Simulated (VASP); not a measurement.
Crystal: CsSnBr3.

```
Cs Sn Br
1.0
     5.83901    0.00000    0.00000
     0.00000    5.83901    0.00000
     0.00000    0.00000    5.83901
Cs Sn Br
1 1 3
Direct
  0.00000 0.00000 0.00000
  0.50000 0.50000 0.50000
  0.50000 0.00000 0.50000
  0.50000 0.50000 0.00000
  0.00000 0.50000 0.50000
```

Base run:

```yaml
Program: VASP 6.6.1
Functional: RPBE
Potentials_or_basis: VASP PAW PBE potentials, release 64 (Cs_sv, Sn_d, Br)
Cutoff: 500 eV
k_mesh: 3 × 3 × 3
Occupations: gaussian, width 0.01 eV
Spin: no spin polarisation
```

Its results: band gap on the k mesh 3.29 eV; pressure 1.5 GPa.

Problem. The run is repeated on the same cell with these changes: functional from RPBE to PBEsol. What comes out?

Solution. Band gap on the k mesh 3.23 eV; pressure -1.2 GPa.

PBEsol binds more tightly than RPBE, so the same cell stands under less pressure.

Caveats: the PAW data sets were made with another functional, which shifts forces and pressure a little; spin-orbit coupling is left out, which moves the levels of the heavy elements; an odd mesh through Γ misses points on the zone boundary, where band edges can lie.

Wall times with 5 atoms in the input: PBEsol single point, 23 s; RPBE single point, 23 s. They ran on one MPI rank of Intel Xeon Platinum 8488C (Sapphire Rapids). Launch command: `mpirun -np 1 vasp_std > vasp.out`. The times give a sense of scale, and aren't a controlled comparison. The hosts were shared with other jobs.
